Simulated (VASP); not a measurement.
# CdInS2 (P-3m1) in VASP: further runs

CdInS2 is run at these levels: PBE; tasks: single point.

Program: VASP 6.6.1. These are calculated values, not measurements. Logs are shortened: lines on timing, memory, paths and dates and some standing lists are left out, and cuts for length are marked.

### 1 The cell of the first run

It takes space group P-3m1 (No. 164, trigonal). Conventional cell: a = 3.707 Å, b = 3.707 Å, c = 7.824 Å, α = 90.00°, β = 90.00°, γ = 120.00°. Cd (site symmetry -3m) has 6 S at 2.86 Å and 6 Cd at 3.71 Å and 2 In at 3.91 Å within 4.0 Å. In (site symmetry -3m) has 6 S at 2.94 Å and 6 In at 3.71 Å and 2 Cd at 3.91 Å within 4.0 Å. S (site symmetry 3m) has 3 Cd at 2.86 Å and 3 In at 2.94 Å and 6 S at 3.71 Å within 3.8 Å.

### 2 Single point, PBE (23.27 Å³/atom)

File INCAR:

```
SYSTEM = CdInS2
PREC     = Accurate       ! precision mode
ENCUT    = 520            ! plane-wave cutoff, eV
EDIFF    = 1E-6           ! SCF threshold, eV
ISMEAR   = 0              ! smearing method
SIGMA    = 0.15           ! smearing width, eV
LREAL    = .False.        ! projectors in reciprocal space
LASPH    = .True.         ! aspherical terms in the spheres
NELM     = 80             ! most SCF steps
ALGO     = Normal         ! electronic algorithm
ISIF     = 2              ! what is computed and relaxed
LWAVE    = .False.        ! write WAVECAR
LCHARG   = .False.        ! write CHGCAR
GGA      = PE             ! functional
NBANDS   = 26             ! bands
```

File KPOINTS:

```
regular mesh
0
Gamma
  15 15 8
  0 0 0
```

File POSCAR:

```
CdInS2
1.0
    3.7066743667      0.0000000000      0.0000000000
   -1.8533371833      3.2100741651      0.0000000000
    0.0000000000      0.0000000000      7.8240482532
Cd In S
1 1 2
Direct
    0.0000000000      0.0000000000      0.0000000000
    0.0000000000      0.0000000000      0.5000000000
    0.6666666667      0.3333333333      0.7578554487
    0.3333333333      0.6666666667      0.2421445513
```

Potentials or basis: VASP PAW PBE potentials, release 64 (Cd, In_d, S).

Launch:

```
$ cat potpaw_PBE.64/Cd/POTCAR potpaw_PBE.64/In_d/POTCAR potpaw_PBE.64/S/POTCAR > POTCAR
$ mpirun -np 1 vasp_std > vasp.out
```

OUTCAR:

```text
SYSTEM = CdInS2
   PREC = Accurate
   ENCUT = 520
   EDIFF = 1E-6
   ISMEAR = 0
   LREAL = .False.
   LASPH = .True.
   NELM = 80
   ISIF = 2
   GGA = PE

 ion  position               nearest neighbor table
   1  0.000  0.000  0.000-   3 2.86   4 2.86   4 2.86   3 2.86   3 2.86   4 2.86
   2  0.000  0.000  0.500-   3 2.94   4 2.94   4 2.94   3 2.94   3 2.94   4 2.94
   3  0.667  0.333  0.758-   1 2.86   1 2.86   1 2.86   2 2.94   2 2.94   2 2.94
   4  0.333  0.667  0.242-   1 2.86   1 2.86   1 2.86   2 2.94   2 2.94   2 2.94

  LATTYP: Found a hexagonal cell.
 ALAT       =     3.7066743667
 C/A-ratio  =     2.1108000000

  Lattice vectors:

 A1 = (   3.7066743667,   0.0000000000,   0.0000000000)
 A2 = (  -1.8533371833,   3.2100741651,   0.0000000000)
 A3 = (   0.0000000000,   0.0000000000,   7.8240482532)

Analysis of symmetry for initial positions (statically):
=====================================================================
 Subroutine PRICEL returns:
 Original cell was already a primitive cell.

 Routine SETGRP: Setting up the symmetry group for a
 hexagonal supercell.

 Subroutine GETGRP returns: Found 12 space group operations
 (whereof 12 operations were pure point group operations)
 out of a pool of 24 trial point group operations.

The static configuration has the point symmetry D_3d.

Analysis of symmetry for dynamics (positions and initial velocities):
=====================================================================
 Subroutine PRICEL returns:
 Original cell was already a primitive cell.

 Routine SETGRP: Setting up the symmetry group for a
 hexagonal supercell.

 Subroutine GETGRP returns: Found 12 space group operations
 (whereof 12 operations were pure point group operations)
 out of a pool of 24 trial point group operations.

The dynamic configuration has the point symmetry D_3d.

 Subroutine INISYM returns: Found 12 space group operations
 (whereof 12 operations are pure point group operations),
 and found     1 'primitive' translations

----------------------------------------------------------------------------------------

                                     Primitive cell

  volume of cell :      93.0960

  direct lattice vectors                    reciprocal lattice vectors
     3.706674367  0.000000000  0.000000000     0.269783612  0.155759641  0.000000000
    -1.853337183  3.210074165  0.000000000     0.000000000  0.311519282  0.000000000
     0.000000000  0.000000000  7.824048253     0.000000000  0.000000000  0.127811073

  length of vectors
     3.706674367  3.706674367  7.824048253     0.311519282  0.311519282  0.127811073

  position of ions in fractional coordinates (direct lattice)
     0.000000000  0.000000000  0.000000000
     0.000000000  0.000000000  0.500000000
     0.666666667  0.333333333  0.757855449
     0.333333333  0.666666667  0.242144551

  ion indices of the primitive-cell ions
   primitive index   ion index
                 1           1
                 2           2
                 3           3
                 4           4

----------------------------------------------------------------------------------------

 KPOINTS: regular mesh

Automatic generation of k-mesh.
 Grid dimensions read from file:
 generate k-points for:   15   15    8

 Generating k-lattice:

  Cartesian coordinates                     Fractional coordinates (reciprocal lattice)
     0.017985574  0.010383976  0.000000000     0.066666667 -0.000000000  0.000000000
     0.000000000  0.020767952  0.000000000     0.000000000  0.066666667  0.000000000
     0.000000000  0.000000000  0.015976384     0.000000000  0.000000000  0.125000000

  Length of vectors
     0.020767952  0.020767952  0.015976384

  Shift w.r.t. Gamma in fractional coordinates (k-lattice)
     0.000000000  0.000000000  0.000000000

 Subroutine IBZKPT returns following result:
 ===========================================

 Found    192 irreducible k-points:

 Following reciprocal coordinates:
            Coordinates               Weight
  0.000000  0.000000  0.000000      1.000000
  0.066667 -0.000000  0.000000      6.000000
  0.133333 -0.000000  0.000000      6.000000
  0.200000  0.000000  0.000000      6.000000
  0.266667 -0.000000  0.000000      6.000000
  0.333333  0.000000  0.000000      6.000000
[... 16 lines left out ...]
  0.333333  0.200000  0.000000     12.000000
  0.400000  0.200000  0.000000      6.000000
 [... further k-points ...]
   k-points           NKPTS =    192   k-points in BZ     NKDIM =    192   number of bands    NBANDS=     26
   number of dos      NEDOS =    301   number of ions     NIONS =      4
   total plane-waves  NPLWV =  47040
   dimension x,y,z NGX =    28 NGY =   28 NGZ =   60
   dimension x,y,z NGXF=    56 NGYF=   56 NGZF=  120
   ions per type =               1   1   2
   NGX,Y,Z   is equivalent  to a cutoff of  12.56, 12.56, 12.75 a.u.
   NGXF,Y,Z  is equivalent  to a cutoff of  25.12, 25.12, 25.50 a.u.
 SYSTEM =  CdInS2
   PREC   = accura    normal or accurate (medium, high low for compatibility)
   ISTART =      0    job   : 0-new  1-cont  2-samecut
   ICHARG =      2    charge: 1-file 2-atom 10-const
   ISPIN  =      1    spin polarized calculation?
   LNONCOLLINEAR =      F non collinear calculations
   LSORBIT =      F    spin-orbit coupling
   LASPH  =      T    aspherical Exc in radial PAW
   ENCUT  =  520.0 eV  38.22 Ry    6.18 a.u.   6.89  6.89 14.55*2*pi/ulx,y,z
   NELM   =     80;   NELMIN=  2; NELMDL= -5     # of ELM steps
   EDIFF  = 0.1E-05   stopping-criterion for ELM
   LREAL  =      F    real-space projection
   EDIFFG = 0.1E-04   stopping-criterion for IOM
   NSW    =      0    number of steps for IOM
   IBRION =     -1    ionic relax: 0-MD 1-quasi-New 2-CG
   NFREE  =      0    steps in history (QN), initial steepest desc. (CG)
   ISIF   =      2    stress and relaxation
   ISYM   =      2    0-nonsym 1-usesym 2-fastsym
   POTIM  = 0.5000    time-step for ionic-motion
   TEBEG  =    0.0;   TEEND  =   0.0 temperature during run
   PSTRESS=    0.0 pullay stress
   NELECT =      37.0000    total number of electrons
   NUPDOWN=      -1.0000    fix difference up-down
   EMIN   =  10.00;   EMAX   =-10.00  energy-range for DOS
   EFERMI =   0.00;   METHOD = LEGACY
   ISMEAR =     0;   SIGMA  =   0.15  broadening in eV -4-tet -1-fermi 0-gaus
   EFERMI_NEDOS =   21; number of points for ismear=-14 and -15
   IALGO  =     38    algorithm
   IMIX   =      4    mixing-type and parameters
     AMIX     =   0.40;   BMIX     =  1.00
     AMIX_MAG =   1.60;   BMIX_MAG =  1.00
  volume/ion in A,a.u.               =      23.27       157.06
  Fermi-wavevector in a.u.,A,eV,Ry     =   1.203645  2.274559 19.711592  1.448761
  Thomas-Fermi vector in A             =   2.339393
   LORBIT       =      0    0 simple, 1 ext, 2 COOP (PROOUT), +10 PAW based schemes
   GGA     = PE    functional components
   LHFCALC =     F    Hartree Fock is set to
   AEXX    =    0.0000 exact exchange contribution
   IVDW    =     0    specifies the selected vdW correction
   LEPSILON=     F    determine dielectric tensor
   LRPA    =     F    only Hartree local field effects (RPA)
 non-spin polarized calculation
 Gauss-broadening in eV      SIGMA  =   0.15
  energy-cutoff  :      520.00
  volume of cell :       93.10
 maximum number of plane-waves:      2534
   NGX = 13   NGY = 13   NGZ = 29

 number of electron      36.9999989 magnetization

 Free energy of the ion-electron system (eV)
  ---------------------------------------------------
  ext. energy  EPLUGINS =         0.00000000
  ---------------------------------------------------
  free energy    TOTEN  =       -12.44748721 eV

  energy without entropy =      -12.43166936  energy(sigma->0) =      -12.43957829

 E-fermi :   4.2309     XC(G=0):  -9.8736

 val. band max:        4.2235472091   @ k =   0.0000   0.0000   0.3750
 cond. band min:       4.2558783686   @ k =   0.3333   0.0667   0.5000
 fundamental gap:      0.0323311594
 Fermi energy:         4.2309219278

 k-point     1 :       0.0000    0.0000    0.0000
  band No.  band energies     occupation
      1     -10.1314      2.00000
      2     -10.1314      2.00000
      3     -10.0664      2.00000
      4      -9.9895      2.00000
      5      -9.9895      2.00000
      6      -8.7664      2.00000
[... 18 lines left out ...]
     25      12.3111      0.00000
     26      12.4319      0.00000

 k-point     2 :       0.0667   -0.0000    0.0000
  band No.  band energies     occupation
      1     -10.1343      2.00000
      2     -10.1260      2.00000
      3     -10.0626      2.00000
      4      -9.9983      2.00000
      5      -9.9904      2.00000
      6      -8.7312      2.00000
[... 18 lines left out ...]
     25      11.8143      0.00000
     26      12.2664      0.00000

 k-point     3 :       0.1333   -0.0000    0.0000
  band No.  band energies     occupation
      1     -10.1442      2.00000
      2     -10.1107      2.00000
      3     -10.0520      2.00000
      4     -10.0208      2.00000
      5      -9.9929      2.00000
      6      -8.6280      2.00000
[... 18 lines left out ...]
     25      11.5619      0.00000
     26      12.0654      0.00000

 k-point     4 :       0.2000    0.0000    0.0000
  band No.  band energies     occupation
      1     -10.1621      2.00000
      2     -10.0881      2.00000
      3     -10.0520      2.00000
      4     -10.0320      2.00000
      5      -9.9966      2.00000
      6      -8.4655      2.00000
[... 18 lines left out ...]
     25      11.2638      0.00000
     26      12.1462      0.00000
[... 496 lines left out ...]
      1     -10.1946      2.00000
      2     -10.0841      2.00000
      3     -10.0694      2.00000
      4     -10.0278      2.00000
      5      -9.9762      2.00000
      6      -7.8025      2.00000
[... 18 lines left out ...]
     25      10.9733      0.00000
     26      11.5010      0.00000

 k-point    23 :       0.3333    0.2000    0.0000
  band No.  band energies     occupation
      1     -10.1990      2.00000
      2     -10.0861      2.00000
      3     -10.0724      2.00000
      4     -10.0246      2.00000
      5      -9.9719      2.00000
      6      -7.6583      2.00000
[... 18 lines left out ...]
     25      10.5267      0.00000
     26      11.3430      0.00000

 k-point    24 :       0.4000    0.2000    0.0000
  band No.  band energies     occupation
      1     -10.2006      2.00000
      2     -10.0865      2.00000
      3     -10.0746      2.00000
      4     -10.0218      2.00000
      5      -9.9711      2.00000
      6      -7.5958      2.00000
[... 18 lines left out ...]
     25      10.2883      0.00000
     26      11.2853      0.00000

 [... further k-points ...]

------------------------ aborting loop because EDIFF is reached ----------------------------------------

  FORCE on cell =-STRESS in cart. coord.  units (eV):
  Direction    XX          YY          ZZ          XY          YZ          ZX
  --------------------------------------------------------------------------------------
  -------------------------------------------------------------------------------------
  Total        1.1555909      1.1555909     -8.5960112      0.0000000      0.0000000      0.0000000
  in kB       19.8876599     19.8876599   -147.9369068      0.0000000      0.0000000      0.0000000
  external PRESSURE =     -36.0538623 kB  Pullay stress =       0.0000000 kB

 VOLUME and BASIS-vectors are now :
 -----------------------------------------------------------------------------
  energy-cutoff  :      520.00
  volume of cell :       93.10
      direct lattice vectors                 reciprocal lattice vectors
     3.706674367  0.000000000  0.000000000     0.269783612  0.155759641  0.000000000
    -1.853337183  3.210074165  0.000000000     0.000000000  0.311519282  0.000000000
     0.000000000  0.000000000  7.824048253     0.000000000  0.000000000  0.127811073

 POSITION                                       TOTAL-FORCE (eV/Angst)
 -----------------------------------------------------------------------------------
      0.00000      0.00000      0.00000         0.000000      0.000000     -0.000000
      0.00000      0.00000      3.91202         0.000000      0.000000     -0.000000
      1.85334      1.07002      5.92950        -0.000000      0.000000     -0.055827
     -0.00000      2.14005      1.89455         0.000000      0.000000      0.055827
 -----------------------------------------------------------------------------------
    total drift:                               -0.000000      0.000000      0.000000

  FREE ENERGIE OF THE ION-ELECTRON SYSTEM (eV)
  ---------------------------------------------------
  free  energy   TOTEN  =       -12.4474872144 eV

  energy  without entropy=      -12.4316693614  energy(sigma->0) =      -12.43957829
```

Wall time 5.9 min (1 thread of Intel Xeon 6975P-C, shared host); peak memory 0.56 GiB.

Results:

```
Free energy            : -12.4475 eV
Pressure               : -3.6 GPa
Largest force          : 0.056 eV/Å
Band gap on the k mesh : zero (an odd number of electrons rules out a gap without spin polarisation)
```

Forces in eV/Å, atoms in the order of the input:
```
Cd   0.000  0.000  0.000
In   0.000  0.000  0.000
S    0.000  0.000 -0.056
S    0.000  0.000  0.056
```

Levels at points of the mesh, in eV from the Fermi level:
| k point | band 16 | band 17 | band 18 | band 19 | band 20 | band 21 | band 22 | band 23 |
| --- | --- | --- | --- | --- | --- | --- | --- | --- |
| (0.00, 0.00, 0.00) | -0.71 | -0.71 | -0.40 | -0.40 | 3.56 | 3.87 | 6.48 | 6.48 |
| (0.00, 0.00, 0.50) | -0.61 | -0.50 | -0.50 | 0.51 | 1.40 | 5.24 | 5.31 | 6.50 |

Caveat: the stress differs along the axes, from -15 to 2 GPa; spin-orbit coupling is left out, which moves the levels of the heavy elements; an odd number of electrons without spin polarisation forces a metal; a magnetic or distorted state may lie lower.

### 3 Single point, PBE (23.27 Å³/atom)

File INCAR:

```
SYSTEM = CdInS2
PREC = Accurate
ENCUT = 520
EDIFF = 1E-6
ISMEAR = 0
SIGMA = 0.15
LREAL = .FALSE.
LASPH = .TRUE.
NELM = 100
ALGO = Normal
ISIF = 2
LWAVE = .FALSE.
LCHARG = .FALSE.
GGA = PE
NBANDS = 26
```

File KPOINTS:

```
Automatic mesh
0
G
  15 15 8
  0 0 0
```

File POSCAR:

```
CdInS2
1.0
    3.8596734583      0.0000000000      0.0000000000
   -1.9298367291      3.3425752652      0.0000000000
    0.0000000000      0.0000000000      7.2160454976
Cd In S
1 1 2
Direct
    0.0000000000      0.0000000000      0.0000000000
    0.0000000000      0.0000000000      0.5000000000
    0.6666666667      0.3333333333      0.7578554487
    0.3333333333      0.6666666667      0.2421445513
```

Potentials or basis: VASP PAW PBE potentials, release 64 (Cd, In_d, S).

Launch:

```
$ cat potpaw_PBE.64/Cd/POTCAR potpaw_PBE.64/In_d/POTCAR potpaw_PBE.64/S/POTCAR > POTCAR
$ mpirun -np 1 vasp_std > vasp.out
```

Run time: 6.8 min. Hardware: 1 thread of Intel Xeon 6975P-C, shared host; peak memory 0.57 GiB.

Results (log left out):

```yaml
Free_energy: -12.9786 eV
Pressure: -3.1 GPa
Largest_force: 0.026 eV/Å
Band_gap_on_the_k_mesh: zero (an odd number of electrons rules out a gap without spin polarisation)
```

Forces in eV/Å, atoms in the order of the input:
```
Cd   0.000  0.000  0.000
In   0.000  0.000  0.000
S    0.000  0.000 -0.026
S    0.000  0.000  0.026
```

Stress tensor (GPa, compression positive):
```
-1.21  0.00  0.00
 0.00 -1.21  0.00
 0.00  0.00 -7.02
```

Levels at points of the mesh, in eV from the Fermi level:
| k point | band 14 | band 15 | band 16 | band 17 | band 18 | band 19 | band 20 | band 21 | band 22 | band 23 |
| --- | --- | --- | --- | --- | --- | --- | --- | --- | --- | --- |
| (0.00, 0.00, 0.00) | -2.52 | -1.91 | -1.49 | -1.49 | -1.09 | -1.09 | 2.50 | 4.11 | 5.43 | 5.43 |
| (0.00, 0.00, 0.50) | -4.73 | -1.35 | -1.35 | -1.21 | -1.21 | 0.62 | 1.31 | 4.68 | 5.04 | 5.46 |

Caveat: the stress differs along the axes, from -7 to -1 GPa; spin-orbit coupling is left out, which moves the levels of the heavy elements; an odd number of electrons without spin polarisation forces a metal; a magnetic or distorted state may lie lower.

### 4 Single point, PBE (23.27 Å³/atom)

File INCAR:

```
SYSTEM = CdInS2
ALGO     = Normal         ! electronic algorithm
EDIFF    = 1E-7           ! SCF threshold, eV
ENCUT    = 520            ! plane-wave cutoff, eV
GGA      = PE             ! functional
ISIF     = 2              ! what is computed and relaxed
ISMEAR   = 0              ! smearing method
LASPH    = .TRUE.         ! aspherical terms in the spheres
LCHARG   = .TRUE.         ! write CHGCAR
LELF     = .TRUE.         ! ELF
LREAL    = .FALSE.        ! projectors in reciprocal space
LVHAR    = .TRUE.       
LWAVE    = .FALSE.        ! write WAVECAR
NBANDS   = 26             ! bands
NELM     = 60             ! most SCF steps
PREC     = Accurate       ! precision mode
SIGMA    = 0.15           ! smearing width, eV
```

File KPOINTS:

```
k-points
0
G
  15 15 8
  0 0 0
```

File POSCAR:

```
CdInS2
1.0
    3.9385073413      0.0000000000      0.0000000000
   -1.9692536706      3.4108474105      0.0000000000
    0.0000000000      0.0000000000      6.9300612169
Cd In S
1 1 2
Direct
    0.0000000000      0.0000000000      0.0000000000
    0.0000000000      0.0000000000      0.5000000000
    0.6666666667      0.3333333333      0.7578554487
    0.3333333333      0.6666666667      0.2421445513
```

Launch:

```
$ cat potpaw_PBE.64/Cd/POTCAR potpaw_PBE.64/In_d/POTCAR potpaw_PBE.64/S/POTCAR > POTCAR
$ mpirun -np 1 vasp_std > vasp.out
```

Wall time 8.1 min (1 thread of Intel Xeon 6975P-C, shared host); peak memory 0.57 GiB.

Results (log left out):

```
Free energy            : -13.0533 eV
Pressure               : -2.7 GPa
Largest force          : 0.021 eV/Å
Band gap on the k mesh : zero (an odd number of electrons rules out a gap without spin polarisation)
```

Forces on the atoms (eV/Å):
```
Cd   0.000  0.000  0.000
In   0.000  0.000  0.000
S    0.000  0.000  0.021
S    0.000  0.000 -0.021
```

Stress tensor (GPa, compression positive):
```
-2.53  0.00  0.00
 0.00 -2.53  0.00
 0.00  0.00 -3.15
```

Levels at points of the mesh, in eV from the Fermi level:
```
           k point  band 14  band 15  band 16  band 17  band 18  band 19  band 20  band 21  band 22  band 23
(0.00, 0.00, 0.00)    -2.32    -1.92    -1.81    -1.81    -1.37    -1.37     1.99     4.15     4.98     4.98
(0.00, 0.00, 0.50)    -4.58    -1.65    -1.65    -1.50    -1.50     0.52     1.11     4.57     5.00     5.00
```

Caveat: spin-orbit coupling is left out, which moves the levels of the heavy elements; an odd number of electrons without spin polarisation forces a metal; a magnetic or distorted state may lie lower.

[end of part 1 of 2]

The gap in the log of VASP goes by the Fermi energy; the results here count the filled bands.